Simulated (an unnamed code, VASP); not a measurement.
# Two plane-wave programs on Bi2Te3

The input INCAR:

```
SYSTEM = Bi2Te3
PREC = Accurate
ENCUT = 520
EDIFF = 1E-7
ISMEAR = 0
SIGMA = 0.03
LREAL = .False.
LASPH = .True.
NELM = 100
ALGO = Normal
ISIF = 2
LWAVE = .False.
LCHARG = .False.
GGA = PS
NBANDS = 32
```

The input KPOINTS:

```
regular mesh
0
Gamma
  12 12 12
  0 0 0
```

Contents of POSCAR:

```
Bi2Te3
1.0
    2.1028026312      1.2140536651     10.1077656267
   -2.1028026312      1.2140536651     10.1077656267
    0.0000000000     -2.4281073303     10.1077656267
Bi Te
2 3
Direct
    0.3998250490      0.3998250490      0.3998250490
    0.6001749510      0.6001749510      0.6001749510
    0.0000000000      0.0000000000      0.0000000000
    0.2100063517      0.2100063517      0.2100063517
    0.7899936483      0.7899936483      0.7899936483
```

Input for the unnamed code:

```yaml
crystal:
  lattice:
    - [2.1028026312, 1.2140536651, 10.1077656267]
    - [-2.1028026312, 1.2140536651, 10.1077656267]
    - [0.0, -2.4281073303, 10.1077656267]
  atoms:
    - { symbol: Bi, position: [0.399825049, 0.399825049, 0.399825049] }
    - { symbol: Bi, position: [0.600174951, 0.600174951, 0.600174951] }
    - { symbol: Te, position: [0.0, 0.0, 0.0] }
    - { symbol: Te, position: [0.2100063517, 0.2100063517, 0.2100063517] }
    - { symbol: Te, position: [0.7899936483, 0.7899936483, 0.7899936483] }
basis:
  ecutwfc: 420
kpoints:
  mp_grid: { grid: [12, 12, 12] }
hamiltonian:
  xc: pbesol
scf:
  occupations: { method: gaussian, width: 0.03 }
output:
  forces: true
  stress: true
  eigenvalues: true
```

Change from the starting cell: strain -0.040 along x and y, +0.000 along z, atoms carried along.

Alike in both runs: task single point; functional PBEsol; k mesh 12 × 12 × 12; occupations gaussian, width 0.03 eV; no spin polarisation.

|  | VASP | unnamed code |
| --- | --- | --- |
| version | VASP 6.6.1 | unnamed code |
| potentials or method | VASP PAW PBE potentials, release 64 (Bi_d, Te) | scalar-relativistic, plane waves, PAW |
| plane-wave cutoff (eV) | 520 | 420 |
| valence electrons in the cell | 48 | 78 |

|  | VASP | unnamed code | unnamed code less VASP |
| --- | --- | --- | --- |
| gap on the k mesh at the Fermi level (eV) | 0.29 | 0.30 | +0.010 |
| least direct gap on the mesh (eV) | 0.29 | 0.30 | +0.010 |
| pressure (GPa) | 5.1 | 5.1 | -0.04 |
| traceless stress, the component that is largest in VASP (GPa) | -0.71 | -0.72 | -0.009 |
| rms of the force components (eV/Å) | 0.210 | 0.200 | -0.0103 |

VASP's potentials were made for PBE, not for PBEsol. Atom by atom the forces differ by 0.010 eV/Å (rms over components). VASP's potentials hold 48 valence electrons a cell and the unnamed code's 78, so a difference there can come from the potentials and not from the codes.

Spin-orbit coupling is off throughout.

Time and hardware:

- unnamed code: 22 s of wall time on 2 threads of an Intel Xeon 6975P-C (Granite Rapids), started by `dft run input.yaml --threads 2 --pin off --max-ram 5120MiB --backend cpu --events-out ev --progress --plain --runs-dir out`.

Each run was timed once on a host shared with other jobs, which can slow it. A time includes anything else that the run computed. The unnamed code was a development build. These times show the scale of the cost.
